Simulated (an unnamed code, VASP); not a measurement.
# InGa2N3: VASP beside the unnamed code

```
In Ga N
1.0
     5.01048   -2.89020    0.00000
     5.01048    2.89020    0.00000
     0.00000    0.00000    5.39806
In Ga N
2 4 6
Cartesian
  5.0105 1.0094 5.3430
  5.0105 -1.0094 2.6439
  1.7077 0.9445 5.3581
  8.3132 0.9445 5.3581
  8.3132 -0.9445 2.6590
  1.7077 -0.9445 2.6590
  1.8043 0.8882 1.9380
  8.2166 0.8882 1.9380
  8.2166 -0.8882 4.6371
  1.8043 -0.8882 4.6371
  5.0105 1.1112 2.1321
  5.0105 -1.1112 4.8312
```

Alike in both runs: functional PBE; k mesh 6 × 6 × 6; occupations gaussian, width 0.02 eV; no spin polarisation.

The unnamed code relaxed the structure, and its values are those at the end. VASP's run is a single point on that final structure, the one shown.

```csv
,VASP,unnamed code
version,VASP 6.6.1,unnamed code
potentials or method,"VASP PAW PBE potentials, release 64 (In_d, Ga_d, N)","scalar-relativistic, plane waves, PAW"
plane-wave cutoff (eV),600,420
valence electrons in the cell,108,108
```

```csv
,VASP,unnamed code,unnamed code less VASP
gap on the k mesh at the Fermi level (eV),0.88,0.87,-0.001
least direct gap on the mesh (eV),0.88,0.87,-0.001
pressure (GPa),0.0,0.0,-0.03
rms of the force components (eV/Å),0.003,0.002,-0.0016
```

The functional is the same, so the differences come from potentials, cutoffs and numerics.

Run times:

- unnamed code: 143 s of wall time on 2 threads of an Arm Neoverse V1, started by `dft run input.yaml --threads 2 --pin off --max-ram 5120MiB --backend cpu --events-out ev --progress --plain --runs-dir out`.

Each run was timed once on a shared host, so it is rough. The unnamed code's time covers its whole relaxation, of 4 steps. The unnamed code was a development build.
